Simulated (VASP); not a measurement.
Input of a VASP 6.6.1 run:

POSCAR

```
InSe
1.0
   -0.0068369200      3.0804339500      3.0454135400
    3.0558334400      0.0003392100      3.0382374200
    3.0550991700      3.0725235600      0.0010734700
In Se
1 1
Direct
    0.9836560000      0.0129860000      0.9832080000
    0.4950870000      0.5233450000      0.4859690000
```

The input INCAR.step1:

```
PREC     = Accurate       # precision mode
ENCUT    = 550            # plane-wave cutoff, eV
ISMEAR   = -1             # smearing method
SIGMA    = 0.1            # smearing width, eV
LREAL    = False          # projectors in reciprocal space
LASPH    = True           # aspherical terms in the spheres
NELM     = 120            # most SCF steps
NBANDS   = 16             # bands
GGA      = PE             # functional
ALGO     = Normal         # electronic algorithm
EDIFF    = 1E-5           # SCF threshold, eV
LWAVE    = True           # write WAVECAR
LCHARG   = False          # write CHGCAR
GGA_COMPAT= False
```

File INCAR.step2:

```
PREC     = Accurate       # precision mode
ENCUT    = 550            # plane-wave cutoff, eV
EDIFF    = 1E-6           # SCF threshold, eV
ISMEAR   = -1             # smearing method
SIGMA    = 0.1            # smearing width, eV
LREAL    = False          # projectors in reciprocal space
LASPH    = True           # aspherical terms in the spheres
NELM     = 120            # most SCF steps
ALGO     = Normal         # electronic algorithm
ISIF     = 2              # what is computed and relaxed
LWAVE    = False          # write WAVECAR
LCHARG   = False          # write CHGCAR
METAGGA  = R2SCAN         # meta-GGA
LMIXTAU  = True         
NBANDS   = 16             # bands
ISTART   = 1            
GGA_COMPAT= False
```

KPOINTS

```
Automatic mesh
0
Gamma
  5 5 5
  0.5 0 0.5
```

Potentials or basis: VASP PAW PBE potentials, release 64 (In_d, Se).

The run is started by

```sh
$ cat potpaw_PBE.64/In_d/POTCAR potpaw_PBE.64/Se/POTCAR > POTCAR
$ cp INCAR.step1 INCAR
$ mpirun -np 1 vasp_std > vasp.out
$ cp INCAR.step2 INCAR
$ mpirun -np 1 vasp_std > vasp.out
```

(1) What does it give for the band gap on the k mesh?

(2) What does it give for the largest force?

(3) What does it give for the pressure?

## Answers

(1) zero (an odd number of electrons rules out a gap without spin polarisation).

(2) 0.024 eV/Å.

(3) -5.3 GPa.

Caveat: the cell stands under tension; the PAW data sets were made with another functional, which shifts forces and pressure a little; spin-orbit coupling is left out, which moves the levels of the heavy elements; an odd number of electrons without spin polarisation forces a metal; a magnetic or distorted state may lie lower.

The r2SCAN single point behind this (2 atoms in its input) took 4.2 min on one MPI rank of Intel Xeon (Emerald Rapids). The host was shared with other jobs, which can slow a run.
